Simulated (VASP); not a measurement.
Input of a VASP 6.6.1 run:

The input INCAR:

```
  PREC = Accurate
  ENCUT = 520
  EDIFF = 1E-6
  ISMEAR = -1
  SIGMA = 0.02
  LREAL = False
  LASPH = True
  NELM = 60
  ALGO = Normal
  ISIF = 2
  LWAVE = False
  LCHARG = False
  GGA = PE
  NBANDS = 55
```

The input KPOINTS:

```
Automatic mesh
0
Gamma
  8 8 4
```

POSCAR

```
Ga2O3
1.0
    6.1274132876     -1.5195579568     -0.0026917750
    6.1274132876      1.5195579568     -0.0026917750
   -1.3836386898      0.0000000000      5.8103160760
Ga O
4 6
Direct
    0.3420812442      0.3420812442      0.6833318134
    0.6579187558      0.6579187558      0.3166681866
    0.9070879164      0.9070879164      0.2003000248
    0.0929120836      0.0929120836      0.7996999752
    0.5055298793      0.5055298793      0.7448661480
    0.4944701207      0.4944701207      0.2551338520
    0.8264575178      0.8264575178      0.4348198589
    0.1735424822      0.1735424822      0.5651801411
    0.1627116290      0.1627116290      0.1113498303
    0.8372883710      0.8372883710      0.8886501697
```

Potentials or basis: VASP PAW PBE potentials, release 64 (Ga_d, O).

Command:

```sh
$ cat potpaw_PBE.64/Ga_d/POTCAR potpaw_PBE.64/O/POTCAR > POTCAR
$ mpirun -np 1 vasp_std > vasp.out
```

What does it give for the band gap on the k mesh?

2.09 eV (least direct gap 2.17 eV).

Estimate the pressure.

3.3 GPa.

Estimate the largest force.

0.209 eV/Å.

Stress tensor (GPa, compression positive):
```
 4.39  0.00  0.01
 0.00  6.86  0.00
 0.01  0.00 -1.45
```

Caveat: the cell differs from its parent crystal (uniaxial z strain +3.0%); the stress differs along the axes, from -1 to 7 GPa. A k mesh can miss the band edges.

The PBE single point behind this (10 atoms in its input) took 8 min (wall time) on one MPI rank of Intel Xeon 6975P-C (Granite Rapids). The host was shared with other jobs.
